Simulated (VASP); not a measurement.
# Co (P6_3/mmc) in VASP: a series of runs

Co is run at these levels: PBE; tasks: single point.

Program: VASP 6.6.1. These are calculated values, not measurements. Logs are shortened: lines on timing, memory, paths and dates and some standing lists are left out, and cuts for length are marked.

### Step 1. The cell of the first run

The structure is hexagonal, space group P6_3/mmc (No. 194). Conventional cell: a = 2.507 Å, b = 2.507 Å, c = 4.070 Å, α = 90.00°, β = 90.00°, γ = 120.00°. Co (site symmetry -6m2) has 12 Co at 2.50 to 2.51 Å within 3.3 Å.

### Step 2. Single point, PBE, collinear spin, ferromagnetic start

INCAR reads:

```
ALGO = Normal
EDIFF = 1E-7
ENCUT = 520
GGA = PE
ISIF = 2
ISMEAR = -1
ISPIN = 2
LASPH = T
LCHARG = T
LELF = T
LMAXMIX = 4
LORBIT = 11
LREAL = F
LVHAR = T
LWAVE = F
MAGMOM = 2 2 2 2
NBANDS = 30
NELM = 150
PREC = Accurate
SIGMA = 0.08
```

KPOINTS reads:

```
k-points
0
Gamma
  12 12 12
```

POSCAR reads:

```
Co
1.0
    2.5074000000      0.0000000000      0.0000000000
    0.0000000000      4.3429441948      0.0000000000
    1.2537000000      2.1714720974      4.0699000000
Co
4
Direct
    0.8750000000      0.2083333334      0.2500000000
    0.3750000000      0.7083333334      0.2500000000
    0.1250000000      0.7916666666      0.7500000000
    0.6250000000      0.2916666666      0.7500000000
```

Potentials or basis: VASP PAW PBE potentials, release 64 (Co).

On the command line:

```sh
> cat potpaw_PBE.64/Co/POTCAR > POTCAR
> mpirun -np 1 vasp_std > vasp.out
```

OUTCAR:

```text
EDIFF = 1E-7
   ENCUT = 520
   GGA = PE
   ISIF = 2
   ISMEAR = -1
   ISPIN = 2
   LASPH = T
   LORBIT = 11
   LREAL = F
   NELM = 150
   PREC = Accurate

 ion  position               nearest neighbor table
   1  0.875  0.208  0.250-   3 2.50   4 2.50   3 2.50   4 2.50   4 2.50   3 2.50   2 2.51   2 2.51
                             2 2.51   2 2.51
   2  0.375  0.708  0.250-   4 2.50   3 2.50   3 2.50   4 2.50   3 2.50   4 2.50   1 2.51   1 2.51
                             1 2.51   1 2.51
   3  0.125  0.792  0.750-   2 2.50   1 2.50   1 2.50   1 2.50   2 2.50   2 2.50   4 2.51   4 2.51
                             4 2.51   4 2.51
   4  0.625  0.292  0.750-   1 2.50   2 2.50   2 2.50   2 2.50   1 2.50   1 2.50   3 2.51   3 2.51
                             3 2.51   3 2.51

  LATTYP: Found a body centered orthorhombic cell.
 ALAT       =     2.5074000000
 B/A-ratio  =     1.7320508075
 C/A-ratio  =     3.2463109197

  Lattice vectors:

 A1 = (   1.2537000000,   2.1714720974,  -4.0699000000)
 A2 = (  -1.2537000000,  -2.1714720974,  -4.0699000000)
 A3 = (  -1.2537000000,   2.1714720974,   4.0699000000)

Analysis of symmetry for initial positions (statically):
=====================================================================
 Subroutine PRICEL returns following result:

  LATTYP: Found a hexagonal cell.
 ALAT       =     2.5074000000
 C/A-ratio  =     1.6231554598
[... 12 lines left out ...]
 Subroutine GETGRP returns: Found  8 space group operations
 (whereof  4 operations were pure point group operations)
 out of a pool of  8 trial point group operations.

The static configuration has the point symmetry C_2h.
 The point group associated with its full space group is D_2h.

Analysis of symmetry for dynamics (positions and initial velocities):
=====================================================================
 Subroutine PRICEL returns following result:

  LATTYP: Found a hexagonal cell.
 ALAT       =     2.5074000000
 C/A-ratio  =     1.6231554598
[... 12 lines left out ...]
 Subroutine GETGRP returns: Found  8 space group operations
 (whereof  4 operations were pure point group operations)
 out of a pool of  8 trial point group operations.

The dynamic configuration has the point symmetry C_2h.
 The point group associated with its full space group is D_2h.

Analysis of structural, dynamic, and magnetic symmetry:
=====================================================================
 Subroutine PRICEL returns following result:

  LATTYP: Found a hexagonal cell.
 ALAT       =     2.5074000000
 C/A-ratio  =     1.6231554598
[... 143 lines left out ...]
   LHFCALC =     F    Hartree Fock is set to
   AEXX    =    0.0000 exact exchange contribution
   IVDW    =     0    specifies the selected vdW correction
   LEPSILON=     F    determine dielectric tensor
   LRPA    =     F    only Hartree local field effects (RPA)
 spin polarized calculation
  energy-cutoff  :      520.00
  volume of cell :       44.32
 maximum number of plane-waves:      1212
   NGX =  9   NGY = 17   NGZ = 17

 number of electron      36.0000006 magnetization       6.5194104

 Free energy of the ion-electron system (eV)
  ---------------------------------------------------
  ext. energy  EPLUGINS =         0.00000000
  ---------------------------------------------------
  free energy    TOTEN  =       -28.16220007 eV

  energy without entropy =      -28.08193585  energy(sigma->0) =      -28.12206796

 E-fermi :   9.9587     XC(G=0): -13.2811

 val. band max:        9.9579490596   @ k =  -0.2500   0.2500   0.0833
 cond. band min:       9.9593241451   @ k =   0.1667   0.1667   0.0000
 fundamental gap:      0.0013750855
 Fermi energy:         9.9587137963

 spin component 1

 k-point     1 :       0.0000    0.0000    0.0000
  band No.  band energies     occupation
      1       1.1762      1.00000
      2       4.9239      1.00000
      3       5.0814      1.00000
      4       5.0814      1.00000
      5       6.2655      1.00000
      6       6.2655      1.00000
[... 781 lines left out ...]
     29      21.5917      0.00000
     30      22.8290      0.00000

 [... further k-points ...]

 spin component 2

 k-point     1 :       0.0000    0.0000    0.0000
  band No.  band energies     occupation
      1       1.1690      1.00000
      2       5.8730      1.00000
      3       6.1147      1.00000
      4       6.1147      1.00000
      5       7.6709      1.00000
      6       7.6709      1.00000
[... 781 lines left out ...]
     29      22.0522      0.00000
     30      23.2864      0.00000

 [... further k-points ...]

------------------------ aborting loop because EDIFF is reached ----------------------------------------

  FORCE on cell =-STRESS in cart. coord.  units (eV):
  Direction    XX          YY          ZZ          XY          YZ          ZX
  --------------------------------------------------------------------------------------
  -------------------------------------------------------------------------------------
  Total       -1.0734882     -1.1743453     -1.4049686      0.0000000     -0.0000000      0.0000000
  in kB      -38.8075528    -42.4536262    -50.7908630      0.0000000     -0.0000000      0.0000000
  external PRESSURE =     -44.0173473 kB  Pullay stress =       0.0000000 kB

 VOLUME and BASIS-vectors are now :
 -----------------------------------------------------------------------------
  energy-cutoff  :      520.00
  volume of cell :       44.32
      direct lattice vectors                 reciprocal lattice vectors
     2.507400000  0.000000000  0.000000000     0.398819494  0.000000000 -0.122853141
     0.000000000  4.342944195  0.000000000     0.000000000  0.230258542 -0.122853141
     1.253700000  2.171472097  4.069900000     0.000000000  0.000000000  0.245706283

 POSITION                                       TOTAL-FORCE (eV/Angst)
 -----------------------------------------------------------------------------------
      2.50740      1.44765      1.01747         0.000000     -0.000783      0.000000
      1.25370      3.61912      1.01747        -0.000000     -0.000783     -0.000000
      1.25370      5.06677      3.05242         0.000000      0.000783     -0.000000
      2.50740      2.89530      3.05242         0.000000      0.000783      0.000000
 -----------------------------------------------------------------------------------
    total drift:                                0.000000      0.000000      0.000000

  FREE ENERGIE OF THE ION-ELECTRON SYSTEM (eV)
  ---------------------------------------------------
  free  energy   TOTEN  =       -28.1622000747 eV

  energy  without entropy=      -28.0819358523  energy(sigma->0) =      -28.12206796

 total charge

# of ion       s       p       d       tot
------------------------------------------
    1        0.480   0.504   7.248   8.232
    2        0.480   0.504   7.248   8.232
    3        0.480   0.504   7.248   8.232
    4        0.480   0.504   7.248   8.232
--------------------------------------------------
tot          1.921   2.015  28.994  32.930

 magnetization (x)

# of ion       s       p       d       tot
------------------------------------------
    1       -0.014  -0.053   1.721   1.654
    2       -0.014  -0.053   1.721   1.654
    3       -0.014  -0.053   1.721   1.654
    4       -0.014  -0.053   1.721   1.654
--------------------------------------------------
tot         -0.057  -0.212   6.884   6.614
```

OSZICAR:

```text
N       E                     dE             d eps       ncg     rms          rms(c)
DAV:   1     0.236262046555E+03    0.23626E+03   -0.15667E+04 33776   0.162E+03
DAV:   2    -0.177597298330E+02   -0.25402E+03   -0.23686E+03 33624   0.309E+02
DAV:   3    -0.321175227428E+02   -0.14358E+02   -0.13493E+02 37068   0.994E+01
DAV:   4    -0.323385759253E+02   -0.22105E+00   -0.22083E+00 38560   0.125E+01
DAV:   5    -0.323481367948E+02   -0.95609E-02   -0.95604E-02 49460   0.192E+00    0.207E+01
DAV:   6    -0.290481312216E+02    0.33000E+01   -0.26641E+01 37266   0.755E+01    0.102E+01
DAV:   7    -0.282234543587E+02    0.82468E+00   -0.39639E+00 37440   0.288E+01    0.533E+00
DAV:   8    -0.281921231866E+02    0.31331E-01   -0.51896E-02 43620   0.181E+00    0.242E+00
DAV:   9    -0.281630198134E+02    0.29103E-01   -0.12007E-02 49164   0.131E+00    0.680E-01
DAV:  10    -0.281623450644E+02    0.67475E-03   -0.16076E-03 44102   0.385E-01    0.272E-01
DAV:  11    -0.281622010546E+02    0.14401E-03   -0.45194E-04 46474   0.249E-01    0.463E-02
DAV:  12    -0.281622027371E+02   -0.16824E-05   -0.43029E-05 37132   0.582E-02    0.259E-02
DAV:  13    -0.281622008768E+02    0.18603E-05   -0.42331E-06 54084   0.193E-02    0.111E-02
DAV:  14    -0.281622010403E+02   -0.16354E-06   -0.10887E-06 36188   0.913E-03    0.520E-03
DAV:  15    -0.281621999879E+02    0.10524E-05   -0.41619E-08 21480   0.231E-03    0.141E-03
DAV:  16    -0.281622000747E+02   -0.86813E-07   -0.15130E-08 19560   0.134E-03
   1 F= -.28162200E+02 E0= -.28122068E+02  d E =-.802642E-01  mag=     6.5193
```

Wall time 5.3 min (1 thread of Intel Xeon 6975P-C (Granite Rapids), shared host); peak memory 0.55 GiB.

What came out:

```yaml
Free_energy: -28.1622 eV
Pressure: -4.4 GPa
Net_moment: 6.52 μB per cell
Site_moments: Co +1.65 μB
Valence_electrons_inside_the_program's_atomic_spheres: Co 8.23
```

Caveat: the cell stands under tension.

### Step 3. Single point, PBE

INCAR reads:

```
ALGO     = Normal         # electronic algorithm
EDIFF    = 1E-6           # SCF threshold, eV
ENCUT    = 520            # plane-wave cutoff, eV
GGA      = PE             # functional
ISIF     = 2              # what is computed and relaxed
ISMEAR   = -1             # smearing method
LASPH    = True           # aspherical terms in the spheres
LCHARG   = False          # write CHGCAR
LREAL    = False          # projectors in reciprocal space
LWAVE    = False          # write WAVECAR
NBANDS   = 26             # bands
NELM     = 80             # most SCF steps
PREC     = Accurate       # precision mode
SIGMA    = 0.08           # smearing width, eV
```

KPOINTS is that of step 2.

POSCAR is that of step 2.

Potentials or basis: VASP PAW PBE potentials, release 64 (Co).

On the command line:

```sh
> cat potpaw_PBE.64/Co/POTCAR > POTCAR
> mpirun -np 1 vasp_std > vasp.out
```

It took 4.3 min on 1 thread of AMD EPYC 7R43 (Zen 3), shared host; peak memory 0.3 GiB.

Results (log left out):

```
Free energy            : -27.2416 eV
Pressure               : -14.9 GPa
Band gap on the k mesh : zero (bands 18 and 19 overlap by 0.85 eV)
```

Stress tensor (GPa, compression positive):
```
-14.16   0.00   0.00
  0.00 -14.26   0.00
  0.00   0.00 -16.19
```

Levels at points of the mesh, in eV from the Fermi level:
| k point | band 14 | band 15 | band 16 | band 17 | band 18 | band 19 | band 20 | band 21 | band 22 | band 23 |
| --- | --- | --- | --- | --- | --- | --- | --- | --- | --- | --- |
| (0.00, 0.00, 0.00) | -0.88 | -0.88 | -0.29 | -0.29 | -0.03 | 0.10 | 0.10 | 0.33 | 0.33 | 1.87 |
| (0.50, 0.00, 0.00) | -1.33 | -0.42 | -0.42 | -0.18 | -0.18 | 0.37 | 0.37 | 1.96 | 1.96 | 5.23 |
| (0.00, 0.50, 0.00) | -1.38 | -0.78 | -0.78 | -0.57 | -0.57 | -0.51 | -0.51 | 0.13 | 0.13 | 2.22 |
| (0.50, 0.50, 0.00) | -0.29 | -0.29 | 0.25 | 0.33 | 0.34 | 0.34 | 0.39 | 1.86 | 1.87 | 1.87 |
| (0.00, 0.00, 0.50) | -1.70 | -1.35 | -0.21 | -0.21 | -0.21 | -0.21 | 0.25 | 0.33 | 0.39 | 1.86 |

Caveat: the cell stands under tension; the run has no spin polarisation.

### Step 4. Single point, PBE, collinear spin, ferrimagnetic start

INCAR reads:

```
SYSTEM = Co
  ALGO = Normal
  EDIFF = 1E-6
  ENCUT = 520
  GGA = PE
  ISIF = 2
  ISMEAR = -1
  ISPIN = 2
  LASPH = .True.
  LCHARG = .False.
  LMAXMIX = 4
  LORBIT = 11
  LREAL = .False.
  LWAVE = .False.
  MAGMOM = 1.7 1.7 1.7 -1.7
  NBANDS = 30
  NELM = 150
  PREC = Accurate
  SIGMA = 0.08
```

KPOINTS reads:

```
k-points
0
Gamma
  12 12 12
  0 0 0
```

POSCAR is that of step 3.

On the command line:

```sh
> cat potpaw_PBE.64/Co/POTCAR > POTCAR
> mpirun -np 1 vasp_std > vasp.out
```

Wall time 24 min (1 thread of Oxide Virtual Turin-like, shared host); peak memory 0.51 GiB.

It converged, with:

* Free energy: -28.1622 eV
* Pressure: -4.5 GPa
* Net moment: 6.52 μB per cell
* Site moments: Co +1.65 μB
* Valence electrons inside the program's atomic spheres: Co 8.23

Stress tensor (GPa, compression positive):
```
-3.93  0.00  0.00
 0.00 -4.30  0.00
 0.00  0.00 -5.13
```

Levels at points of the mesh, in eV from the Fermi level:
Spin up:
| k point | band 17 | band 18 | band 19 | band 20 | band 21 | band 22 | band 23 | band 24 | band 25 | band 26 |
| --- | --- | --- | --- | --- | --- | --- | --- | --- | --- | --- |
| (0.00, 0.00, 0.00) | -1.08 | -0.87 | -0.87 | -0.64 | -0.64 | -0.10 | 1.57 | 1.57 | 6.11 | 7.08 |
| (0.50, 0.00, 0.00) | -1.12 | -1.12 | -0.60 | -0.60 | 1.26 | 1.26 | 4.84 | 4.84 | 8.77 | 8.77 |
| (0.00, 0.50, 0.00) | -1.50 | -1.50 | -1.42 | -1.42 | -0.85 | -0.85 | 1.60 | 1.60 | 10.43 | 10.43 |
| (0.50, 0.50, 0.00) | -0.66 | -0.65 | -0.64 | -0.59 | 1.25 | 1.57 | 1.57 | 3.22 | 7.08 | 7.08 |
| (0.00, 0.00, 0.50) | -1.17 | -1.17 | -1.17 | -0.73 | -0.66 | -0.59 | 1.25 | 3.22 | 9.50 | 10.12 |
Spin down:
| k point | band 11 | band 12 | band 13 | band 14 | band 15 | band 16 | band 17 | band 18 | band 19 | band 20 |
| --- | --- | --- | --- | --- | --- | --- | --- | --- | --- | --- |
| (0.00, 0.00, 0.00) | -0.56 | -0.17 | -0.13 | -0.13 | -0.03 | -0.03 | 0.26 | 0.26 | 1.04 | 1.04 |
| (0.50, 0.00, 0.00) | -1.25 | -1.25 | -0.57 | -0.57 | 0.46 | 0.46 | 0.72 | 0.72 | 1.30 | 1.30 |
| (0.00, 0.50, 0.00) | -0.72 | -0.72 | -0.56 | -0.56 | 0.06 | 0.06 | 0.30 | 0.31 | 0.35 | 0.35 |
| (0.50, 0.50, 0.00) | -0.60 | -0.03 | -0.03 | 0.26 | 0.26 | 1.17 | 1.26 | 1.27 | 1.28 | 1.33 |
| (0.00, 0.00, 0.50) | -0.97 | -0.97 | -0.96 | -0.96 | -0.59 | 0.71 | 0.71 | 0.71 | 0.71 | 1.17 |

Caveat: the cell stands under tension.

### Step 5. Single point, PBE, collinear spin, ferromagnetic start

INCAR reads:

```
SYSTEM = Co
PREC = Accurate
ENCUT = 520
EDIFF = 1E-6
ISMEAR = -1
SIGMA = 0.08
LREAL = .False.
LASPH = .True.
NELM = 150
ALGO = Normal
ISIF = 2
LWAVE = .False.
LCHARG = .True.
ISPIN = 2
MAGMOM = 1.7 1.7 1.7 1.7
LORBIT = 11
LMAXMIX = 4
GGA = PE
LELF = .True.
LVHAR = .True.
NBANDS = 30
```

KPOINTS reads:

```
Automatic mesh
0
Gamma
  12 12 12
  0 0 0
```

POSCAR is that of step 4.

On the command line:

```sh
> cat potpaw_PBE.64/Co/POTCAR > POTCAR
> mpirun -np 1 vasp_std > vasp.out
```

Run time: 17 min. Hardware: 1 thread of Oxide Virtual Turin-like, shared host; peak memory 0.51 GiB.

Results (log left out):

- Free energy: -28.1622 eV
- Pressure: -4.5 GPa
- Net moment: 6.52 μB per cell
- Site moments: Co +1.65 μB
- Valence electrons inside the program's atomic spheres: Co 8.23

Stress tensor (GPa, compression positive):
```
-3.93  0.00  0.00
 0.00 -4.30  0.00
 0.00  0.00 -5.13
```

Levels at points of the mesh, in eV from the Fermi level:
Spin up:
| k point | band 19 | band 20 | band 21 | band 22 | band 23 | band 24 |
| --- | --- | --- | --- | --- | --- | --- |
| (0.00, 0.00, 0.00) | -0.87 | -0.64 | -0.64 | -0.10 | 1.57 | 1.57 |
| (0.50, 0.00, 0.00) | -0.60 | -0.60 | 1.26 | 1.26 | 4.84 | 4.84 |
| (0.00, 0.50, 0.00) | -1.42 | -1.42 | -0.84 | -0.84 | 1.60 | 1.60 |
| (0.50, 0.50, 0.00) | -0.64 | -0.59 | 1.25 | 1.57 | 1.57 | 3.22 |
| (0.00, 0.00, 0.50) | -1.17 | -0.73 | -0.66 | -0.59 | 1.25 | 3.22 |
Spin down:
```csv
k point,band 13,band 14,band 15,band 16,band 17,band 18
"(0.00, 0.00, 0.00)",-0.13,-0.13,-0.03,-0.03,0.26,0.26
"(0.50, 0.00, 0.00)",-0.57,-0.57,0.46,0.46,0.72,0.72
"(0.00, 0.50, 0.00)",-0.56,-0.56,0.06,0.06,0.31,0.31
"(0.50, 0.50, 0.00)",-0.03,0.26,0.26,1.17,1.26,1.26
"(0.00, 0.00, 0.50)",-0.96,-0.96,-0.59,0.71,0.71,0.71
```

Caveat: the cell stands under tension.

### Step 6. The runs side by side

```csv
spin,gap on the mesh (eV),pressure (GPa),moment (μB)
"collinear, ferromagnetic start",none,-4.5,6.52
off,none,-14.9,-
"collinear, ferrimagnetic start",none,-4.5,6.52
```

Alike in all rows: task single point; level PBE; potentials or basis VASP PAW PBE potentials, release 64 (Co); cell as given; k mesh 12 × 12 × 12; cutoff (eV) 520; smearing fermi-dirac 0.08 eV.

Caveats: the cell stands under tension.

Absolute energies hang on the potentials; compare differences alone.
